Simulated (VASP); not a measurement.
Crystal: Co.

```
Co
1.0
     0.00000    1.76910    1.76910
     1.76910    0.00000    1.76910
     1.76910    1.76910    0.00000
Co
1
Direct
  0.00000 0.00000 0.00000
```

```yaml
Program: VASP 6.6.1
Task: relaxation of cell and atoms
Functional: RPBE
Potentials_or_basis: VASP PAW PBE potentials, release 64 (Co)
Cutoff: 600 eV
k_mesh: 15 × 15 × 15
Occupations: fermi-dirac, width 0.1 eV
Spin: no spin polarisation
```

At the start: pressure -9.7 GPa; volume 11.07 Å³/atom.

Problem. Where does the relaxation end?

Solution. Over 3 steps the energy falls by 16.4 meV/atom and the volume is 10.56 Å³/atom (-4.6 %); space group Fm-3m (No. 225, to 0.05 Å).

The path:
| step | energy change (eV) | largest force (eV/Å) | pressure (GPa) | volume (Å³) |
| --- | --- | --- | --- | --- |
| 1 | 0.0000 | 0.0000 | -9.67 | 11.07 |
| 2 | 0.0038 | 0.0000 | 13.05 | 10.04 |
| 3 | -0.0164 | 0.0000 | -0.07 | 10.56 |

Final structure:
```xyz
1
Lattice="0.0000 1.7414 1.7414 1.7414 0.0000 1.7414 1.7414 1.7414 0.0000" Properties=species:S:1:pos:R:3 pbc="T T T"
Co    0.0000    0.0000    0.0000
```

Caveat: the PAW data sets were made with another functional, which shifts forces and pressure a little; the run has no spin polarisation.

Cost: the RPBE cell relaxation behind this needed 52 s (wall time) on one MPI rank of Intel Xeon 8259CL. Command: `mpirun -np 1 vasp_std > vasp.out`. The host was shared with other jobs.
